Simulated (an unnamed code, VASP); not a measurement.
# Two plane-wave programs on Cs4Ti

Contents of INCAR:

```
PREC = Accurate
ENCUT = 600
EDIFF = 1E-6
ISMEAR = 0
SIGMA = 0.1
LREAL = False
LASPH = True
NELM = 80
ALGO = Normal
ISIF = 3
LWAVE = False
LCHARG = False
GGA = PE
IBRION = 2
NSW = 90
EDIFFG = -0.04
```

The input KPOINTS:

```
Automatic mesh
0
Gamma
  4 4 4
```

File POSCAR:

```
Cs4Ti
1.0
    6.2470064900      0.0000000000      0.0000000000
    0.0000000000      6.2470064900      0.0000000000
    0.0000000000      0.0000000000      6.2470064900
Cs Ti
4 1
Direct
    0.2500000000      0.2500000000      0.2500000000
    0.7500000000      0.7500000000      0.2500000000
    0.2500000000      0.7500000000      0.7500000000
    0.7500000000      0.2500000000      0.7500000000
    0.0000000000      0.0000000000      0.0000000000
```

Input for the unnamed code:

```yaml
crystal:
  lattice:
    - [6.24700649, 0.0, 0.0]
    - [0.0, 6.24700649, 0.0]
    - [0.0, 0.0, 6.24700649]
  atoms:
    - { symbol: Cs, position: [0.25, 0.25, 0.25] }
    - { symbol: Cs, position: [0.75, 0.75, 0.25] }
    - { symbol: Cs, position: [0.25, 0.75, 0.75] }
    - { symbol: Cs, position: [0.75, 0.25, 0.75] }
    - { symbol: Ti, position: [0.0, 0.0, 0.0] }
basis:
  ecutwfc: 420
kpoints:
  mp_grid: { grid: [4, 4, 4] }
hamiltonian:
  xc: pbe
scf:
  occupations: { method: gaussian, width: 0.1 }
  lower_state_search: "off"
output:
  forces: true
  stress: true
  eigenvalues: true
relax:
  adjacent_minimum: "off"
  f_tol: 0.04
  max_steps: 70
  cell: { stress_tol: 0.4 }
```

Change from the starting cell: species swapped into the SnI4 type (P-43m, No. 215).

Alike in both runs: task relaxation of cell and atoms; functional PBE; k mesh 4 × 4 × 4; occupations gaussian, width 0.1 eV; no spin polarisation.

|  | VASP | unnamed code |
| --- | --- | --- |
| version | VASP 6.6.1 | unnamed code |
| potentials or method | VASP PAW PBE potentials, release 64 (Cs_sv, Ti_sv), cutoff 600 eV | scalar-relativistic, plane waves, PAW |
| valence electrons in the cell | 48 | 48 |

|  | VASP | unnamed code | unnamed code less VASP |
| --- | --- | --- | --- |
| gap on the k mesh at the Fermi level, each at its own relaxed structure (eV) | none | none | - |
| relaxed volume (Å³/atom) | 98.55 | 96.17 | -2.386 |
| relaxed length of the cell vector where the two differ most in proportion (Å) | 7.899 | 7.834 | -0.0643 |

A gap of «none» marks a metal or a gap that the smearing closes.

Spin-orbit coupling is off throughout. Noted on VASP's run: the volume moved by over 15 %.

Time and hardware:

- unnamed code: 87 s of wall time on 1 thread of an Arm Neoverse V2, started by `dft run input.yaml --threads 1 --pin off --max-ram 2560MiB --backend cpu --events-out ev --progress --plain --runs-dir out`.

Each time is that of a single run on a shared host, so it is rough. The unnamed code's time covers its whole relaxation, of 10 steps. The unnamed code was a development build. These times show the scale of the cost.
